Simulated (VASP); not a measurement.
Here is a VASP 6.6.1 calculation.

Contents of INCAR:

```
PREC = Accurate
ENCUT = 600
EDIFF = 1E-7
ISMEAR = 0
SIGMA = 0.1
LREAL = False
LASPH = True
NELM = 80
ALGO = Fast
ISIF = 3
LWAVE = False
LCHARG = False
GGA = PE
IBRION = 2
NSW = 100
EDIFFG = -0.01
```

Contents of KPOINTS:

```
Automatic mesh
0
Gamma
  12 12 12
```

File POSCAR:

```
Os3Br
1.0
    3.9521838559      0.0000000000      0.0000000000
    0.0000000000      3.9521838559      0.0000000000
    0.0000000000      0.0000000000      3.9521838559
Os Br
3 1
Direct
    0.0000000000      0.5000000000      0.5000000000
    0.5000000000      0.0000000000      0.5000000000
    0.5000000000      0.5000000000      0.0000000000
    0.0000000000      0.0000000000      0.0000000000
```

Potentials or basis: VASP PAW PBE potentials, release 64 (Os, Br).

The run is started by

```console
$ cat potpaw_PBE.64/Os/POTCAR potpaw_PBE.64/Br/POTCAR > POTCAR
$ mpirun -np 1 vasp_std > vasp.out
```

Q: Predict the space group after relaxing (to 0.1 Å).

A: Pm-3m (No. 221).

Q: What does it give for the band gap on the k mesh?

A: Zero (an odd number of electrons rules out a gap without spin polarisation).

Q: What does it give for the relaxed cell?

A: a = 3.954 Å, b = 3.954 Å, c = 3.954 Å, α = 90.00°, β = 90.00°, γ = 90.00°.

Q: What does it give for the relaxed volume?

A: 15.46 Å³/atom.

Final structure:
```xyz
4
Lattice="3.9544 0.0000 0.0000 0.0000 3.9544 0.0000 0.0000 0.0000 3.9544" Properties=species:S:1:pos:R:3 pbc="T T T"
Os    0.0000    1.9772    1.9772
Os    1.9772    0.0000    1.9772
Os    1.9772    1.9772    0.0000
Br    0.0000    0.0000    0.0000
```

Caveat: spin-orbit coupling is left out, which moves the levels of the heavy elements.

Time and hardware: the PBE cell relaxation behind this (4 atoms in its input) needed 5.3 min of wall time on one MPI rank of virtual AMD Turin. The host was shared with other jobs.
